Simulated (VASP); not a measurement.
# Sc2AlN2 (C2/m) in VASP: single point with PBE

Aim: the single point of Sc2AlN2 with PBE.

All numbers are computed with VASP 6.6.1; they aren't measurements. Logs are shortened: lines on timing, memory, paths and dates and some standing lists are left out, and cuts for length are marked.

## 1. The cell of the first run

Symmetry: C2/m, No. 12, monoclinic system. Conventional cell: a = 10.135 Å, b = 3.060 Å, c = 4.468 Å, α = 90.00°, β = 115.98°, γ = 90.00°. Within 3.2 Å of Sc (site symmetry m) lie 4 N at 2.20 to 2.24 Å and 5 Al at 3.00 to 3.13 Å and 7 Sc at 3.06 to 3.12 Å. Within 2.8 Å of Al (site symmetry 2/m) lie 4 N at 2.08 Å. Within 2.9 Å of N (site symmetry m) lie 2 Al at 2.08 Å and 4 Sc at 2.20 to 2.24 Å and 1 N at 2.82 Å.

The cell was generated, and may not be a known phase.

## 2. Single point, PBE

Contents of INCAR:

```
ALGO     = Normal         # electronic algorithm
EDIFF    = 1E-6           # SCF threshold, eV
ENCUT    = 600            # plane-wave cutoff, eV
GGA      = PE             # functional
GGA_COMPAT= F            
ISIF     = 2              # what is computed and relaxed
ISMEAR   = 0              # smearing method
LASPH    = T              # aspherical terms in the spheres
LCHARG   = F              # write CHGCAR
LREAL    = F              # projectors in reciprocal space
LWAVE    = F              # write WAVECAR
NBANDS   = 26             # bands
NELM     = 120            # most SCF steps
PREC     = Accurate       # precision mode
SIGMA    = 0.2            # smearing width, eV
```

Contents of KPOINTS:

```
k-points
0
Gamma
  5 5 4
```

Contents of POSCAR:

```
Sc2AlN2
1.0
    5.0530695693     -1.5300373293     -0.3815900974
    5.0530695693      1.5300373293     -0.3815900974
   -1.6493765855      0.0000000000      4.1529502483
Sc Al N
2 1 2
Direct
    0.6709546569      0.6709546569      0.6711972250
    0.3290453431      0.3290453431      0.3288027750
    0.0000000000      0.0000000000      0.0000000000
    0.3451765128      0.3451765128      0.8449122052
    0.6548234872      0.6548234872      0.1550877948
```

Potentials or basis: VASP PAW PBE potentials, release 64 (Sc_sv, Al, N).

Started as:

```bash
> cat potpaw_PBE.64/Sc_sv/POTCAR potpaw_PBE.64/Al/POTCAR potpaw_PBE.64/N/POTCAR > POTCAR
> mpirun -np 1 vasp_std > vasp.out
```

OUTCAR:

```text
EDIFF = 1E-6
   ENCUT = 600
   GGA = PE
   ISIF = 2
   ISMEAR = 0
   LASPH = T
   LREAL = F
   NELM = 120
   PREC = Accurate

 ion  position               nearest neighbor table
   1  0.671  0.671  0.671-   4 2.20   4 2.20   5 2.24   5 2.24   3 3.00   2 3.07   2 3.07   2 3.07
                             2 3.07   2 3.12   3 3.12   3 3.12   3 3.13   3 3.13
   2  0.329  0.329  0.329-   5 2.20   5 2.20   4 2.24   4 2.24   3 3.00   1 3.07   1 3.07   1 3.07
                             1 3.07   1 3.12   3 3.12   3 3.12   3 3.13   3 3.13
   3  0.000  0.000  0.000-   5 2.08   5 2.08   4 2.08   4 2.08   1 3.00   2 3.00   2 3.12   1 3.12
                             2 3.12   1 3.12   2 3.13   1 3.13   1 3.13   2 3.13
   4  0.345  0.345  0.845-   3 2.08   3 2.08   1 2.20   1 2.20   2 2.24   2 2.24
   5  0.655  0.655  0.155-   3 2.08   3 2.08   2 2.20   2 2.20   1 2.24   1 2.24

  LATTYP: Found a base centered monoclinic cell.
 ALAT       =    10.1349145186
 B/A-ratio  =     0.3019339387
 C/A-ratio  =     0.4409010082
 COS(beta)  =    -0.4380490209

  Lattice vectors:

 A1 = (   5.0530695693,  -1.5300373293,  -0.3815900974)
 A2 = (   5.0530695693,   1.5300373293,  -0.3815900974)
 A3 = (  -1.6493765855,   0.0000000000,   4.1529502483)

Analysis of symmetry for initial positions (statically):
=====================================================================
 Subroutine PRICEL returns:
 Original cell was already a primitive cell.

 Routine SETGRP: Setting up the symmetry group for a
 base centered monoclinic supercell.

 Subroutine GETGRP returns: Found  4 space group operations
 (whereof  4 operations were pure point group operations)
 out of a pool of  4 trial point group operations.

The static configuration has the point symmetry C_2h.

Analysis of symmetry for dynamics (positions and initial velocities):
=====================================================================
 Subroutine PRICEL returns:
 Original cell was already a primitive cell.

 Routine SETGRP: Setting up the symmetry group for a
 base centered monoclinic supercell.

 Subroutine GETGRP returns: Found  4 space group operations
 (whereof  4 operations were pure point group operations)
 out of a pool of  4 trial point group operations.

The dynamic configuration has the point symmetry C_2h.

 Subroutine INISYM returns: Found  4 space group operations
 (whereof  4 operations are pure point group operations),
 and found     1 'primitive' translations

----------------------------------------------------------------------------------------

                                     Primitive cell

  volume of cell :      62.2901

  direct lattice vectors                    reciprocal lattice vectors
     5.053069569 -1.530037329 -0.381590097     0.102009213 -0.326789413  0.040513754
     5.053069569  1.530037329 -0.381590097     0.102009213  0.326789413  0.040513754
    -1.649376585  0.000000000  4.152950248     0.018746049  0.000000000  0.248237815

  length of vectors
     5.293405076  5.293405076  4.468494029     0.344729697  0.344729697  0.248944627

  position of ions in fractional coordinates (direct lattice)
     0.670954657  0.670954657  0.671197225
     0.329045343  0.329045343  0.328802775
     0.000000000  0.000000000  0.000000000
     0.345176513  0.345176513  0.844912205
     0.654823487  0.654823487  0.155087795

  ion indices of the primitive-cell ions
   primitive index   ion index
                 1           1
                 2           2
                 3           3
                 4           4
                 5           5

----------------------------------------------------------------------------------------

 KPOINTS: k-points

Automatic generation of k-mesh.
 Grid dimensions read from file:
 generate k-points for:    5    5    4

 Generating k-lattice:

  Cartesian coordinates                     Fractional coordinates (reciprocal lattice)
     0.020401843 -0.065357883  0.008102751     0.200000000  0.000000000 -0.000000000
     0.020401843  0.065357883  0.008102751     0.000000000  0.200000000 -0.000000000
     0.004686512  0.000000000  0.062059454     0.000000000  0.000000000  0.250000000

  Length of vectors
     0.068945939  0.068945939  0.062236157

  Shift w.r.t. Gamma in fractional coordinates (k-lattice)
     0.000000000  0.000000000  0.000000000

 Subroutine IBZKPT returns following result:
 ===========================================

 Found     33 irreducible k-points:

 Following reciprocal coordinates:
            Coordinates               Weight
  0.000000  0.000000  0.000000      1.000000
  0.200000 -0.000000 -0.000000      4.000000
  0.400000 -0.000000 -0.000000      4.000000
  0.200000  0.200000 -0.000000      2.000000
  0.400000  0.200000 -0.000000      4.000000
 -0.400000  0.200000  0.000000      4.000000
[... 16 lines left out ...]
 -0.200000 -0.400000  0.250000      4.000000
 -0.200000 -0.200000  0.250000      2.000000
 [... further k-points ...]
   k-points           NKPTS =     33   k-points in BZ     NKDIM =     33   number of bands    NBANDS=     26
   number of dos      NEDOS =    301   number of ions     NIONS =      5
   total plane-waves  NPLWV =  63504
   dimension x,y,z NGX =    42 NGY =   42 NGZ =   36
   dimension x,y,z NGXF=    84 NGYF=   84 NGZF=   72
   ions per type =               2   1   2
   NGX,Y,Z   is equivalent  to a cutoff of  13.19, 13.19, 13.39 a.u.
   NGXF,Y,Z  is equivalent  to a cutoff of  26.38, 26.38, 26.79 a.u.
 SYSTEM =  unknown system
   PREC   = accura    normal or accurate (medium, high low for compatibility)
   ISTART =      0    job   : 0-new  1-cont  2-samecut
   ICHARG =      2    charge: 1-file 2-atom 10-const
   ISPIN  =      1    spin polarized calculation?
   LNONCOLLINEAR =      F non collinear calculations
   LSORBIT =      F    spin-orbit coupling
   LASPH  =      T    aspherical Exc in radial PAW
   ENCUT  =  600.0 eV  44.10 Ry    6.64 a.u.  10.57 10.57  8.92*2*pi/ulx,y,z
   NELM   =    120;   NELMIN=  2; NELMDL= -5     # of ELM steps
   EDIFF  = 0.1E-05   stopping-criterion for ELM
   LREAL  =      F    real-space projection
   EDIFFG = 0.1E-04   stopping-criterion for IOM
   NSW    =      0    number of steps for IOM
   IBRION =     -1    ionic relax: 0-MD 1-quasi-New 2-CG
   NFREE  =      0    steps in history (QN), initial steepest desc. (CG)
   ISIF   =      2    stress and relaxation
   ISYM   =      2    0-nonsym 1-usesym 2-fastsym
   POTIM  = 0.5000    time-step for ionic-motion
   TEBEG  =    0.0;   TEEND  =   0.0 temperature during run
   PSTRESS=    0.0 pullay stress
   NELECT =      35.0000    total number of electrons
   NUPDOWN=      -1.0000    fix difference up-down
   EMIN   =  10.00;   EMAX   =-10.00  energy-range for DOS
   EFERMI =   0.00;   METHOD = LEGACY
   ISMEAR =     0;   SIGMA  =   0.20  broadening in eV -4-tet -1-fermi 0-gaus
   EFERMI_NEDOS =   21; number of points for ismear=-14 and -15
   IALGO  =     38    algorithm
   IMIX   =      4    mixing-type and parameters
     AMIX     =   0.40;   BMIX     =  1.00
     AMIX_MAG =   1.60;   BMIX_MAG =  1.00
  volume/ion in A,a.u.               =      12.46        84.07
  Fermi-wavevector in a.u.,A,eV,Ry     =   1.350904  2.552838 24.829827  1.824941
  Thomas-Fermi vector in A             =   2.478370
   LORBIT       =      0    0 simple, 1 ext, 2 COOP (PROOUT), +10 PAW based schemes
   GGA     = PE    functional components
   LHFCALC =     F    Hartree Fock is set to
   AEXX    =    0.0000 exact exchange contribution
   IVDW    =     0    specifies the selected vdW correction
   LEPSILON=     F    determine dielectric tensor
   LRPA    =     F    only Hartree local field effects (RPA)
 non-spin polarized calculation
 Gauss-broadening in eV      SIGMA  =   0.20
  energy-cutoff  :      600.00
  volume of cell :       62.29
 maximum number of plane-waves:      2101
 NGX is ok and might be reduce to    42

 number of electron      35.0000000 magnetization

 Free energy of the ion-electron system (eV)
  ---------------------------------------------------
  ext. energy  EPLUGINS =         0.00000000
  ---------------------------------------------------
  free energy    TOTEN  =       -38.92407827 eV

  energy without entropy =      -38.88567939  energy(sigma->0) =      -38.90487883

 E-fermi :   7.5097     XC(G=0): -11.4099

 val. band max:        7.4606164610   @ k =  -0.2000   0.4000   0.2500
 cond. band min:       7.5594860715   @ k =   0.4000   0.2000   0.2500
 fundamental gap:      0.0988696105
 Fermi energy:         7.5097296641

 k-point     1 :       0.0000    0.0000    0.0000
  band No.  band energies     occupation
      1     -42.0309      2.00000
      2     -41.9154      2.00000
      3     -20.9079      2.00000
      4     -20.8165      2.00000
      5     -20.6388      2.00000
      6     -20.5710      2.00000
[... 18 lines left out ...]
     25      11.2511      0.00000
     26      11.3922      0.00000

 k-point     2 :       0.2000   -0.0000   -0.0000
  band No.  band energies     occupation
      1     -42.0038      2.00000
      2     -41.9097      2.00000
      3     -20.8898      2.00000
      4     -20.7633      2.00000
      5     -20.7319      2.00000
      6     -20.6193      2.00000
[... 18 lines left out ...]
     25      11.0071      0.00000
     26      11.1106      0.00000

 k-point     3 :       0.4000   -0.0000   -0.0000
  band No.  band energies     occupation
      1     -41.9500      2.00000
      2     -41.9104      2.00000
      3     -20.9648      2.00000
      4     -20.9611      2.00000
      5     -20.7202      2.00000
      6     -20.6393      2.00000
[... 572 lines left out ...]
 k-point    23 :      -0.2000   -0.4000    0.2500
  band No.  band energies     occupation
      1     -41.9895      2.00000
      2     -41.9236      2.00000
      3     -20.9126      2.00000
      4     -20.8431      2.00000
      5     -20.7169      2.00000
      6     -20.6152      2.00000
[... 18 lines left out ...]
     25      11.1186      0.00000
     26      11.9918      0.00000

 k-point    24 :      -0.2000   -0.2000    0.2500
  band No.  band energies     occupation
      1     -42.0157      2.00000
      2     -41.9302      2.00000
      3     -20.9410      2.00000
      4     -20.8721      2.00000
      5     -20.5578      2.00000
      6     -20.5507      2.00000
[... 18 lines left out ...]
     25      11.3930      0.00000
     26      11.4191      0.00000

 [... further k-points ...]

------------------------ aborting loop because EDIFF is reached ----------------------------------------

  FORCE on cell =-STRESS in cart. coord.  units (eV):
  Direction    XX          YY          ZZ          XY          YZ          ZX
  --------------------------------------------------------------------------------------
  -------------------------------------------------------------------------------------
  Total        0.1625865      0.0052408      0.2722315      0.0000000      0.0000000     -0.2174182
  in kB        4.1819194      0.1347993      7.0021216      0.0000000      0.0000000     -5.5922557
  external PRESSURE =       3.7729468 kB  Pullay stress =       0.0000000 kB

 VOLUME and BASIS-vectors are now :
 -----------------------------------------------------------------------------
  energy-cutoff  :      600.00
  volume of cell :       62.29
      direct lattice vectors                 reciprocal lattice vectors
     5.053069569 -1.530037329 -0.381590097     0.102009213 -0.326789413  0.040513754
     5.053069569  1.530037329 -0.381590097     0.102009213  0.326789413  0.040513754
    -1.649376585  0.000000000  4.152950248     0.018746049  0.000000000  0.248237815

 POSITION                                       TOTAL-FORCE (eV/Angst)
 -----------------------------------------------------------------------------------
      5.67370      0.00000      2.27539        -0.052911      0.000000     -0.021333
      2.78306      0.00000      1.11438         0.052911      0.000000      0.021333
      0.00000      0.00000      0.00000        -0.000000     -0.000000     -0.000000
      2.09482      0.00000      3.24545         0.035240      0.000000      0.011597
      6.36194      0.00000      0.14432        -0.035240      0.000000     -0.011597
 -----------------------------------------------------------------------------------
    total drift:                               -0.000000     -0.000000      0.000000

  FREE ENERGIE OF THE ION-ELECTRON SYSTEM (eV)
  ---------------------------------------------------
  free  energy   TOTEN  =       -38.9240782727 eV

  energy  without entropy=      -38.8856793934  energy(sigma->0) =      -38.90487883
```

Run time: 87 s. Hardware: 1 thread of Intel Xeon (Emerald Rapids), shared host; peak memory 0.27 GiB.

What came out:

| Item | Value |
| --- | --- |
| Free energy | -38.9241 eV |
| Pressure | 0.4 GPa |
| Largest force | 0.057 eV/Å |
| Band gap on the k mesh | zero (an odd number of electrons rules out a gap without spin polarisation) |

Forces in eV/Å, atoms in the order of the input:
```
Sc  -0.053  0.000 -0.021
Sc   0.053  0.000  0.021
Al   0.000  0.000  0.000
N    0.035  0.000  0.012
N   -0.035  0.000 -0.012
```

Stress tensor (GPa, compression positive):
```
 0.42  0.00 -0.56
 0.00  0.01  0.00
-0.56  0.00  0.70
```

Caveat: the k points lie up to 0.43 Å⁻¹ apart, too coarse for converged energies and pressures of a metal.

The gap in the log of VASP goes by the Fermi energy; the results here count the filled bands.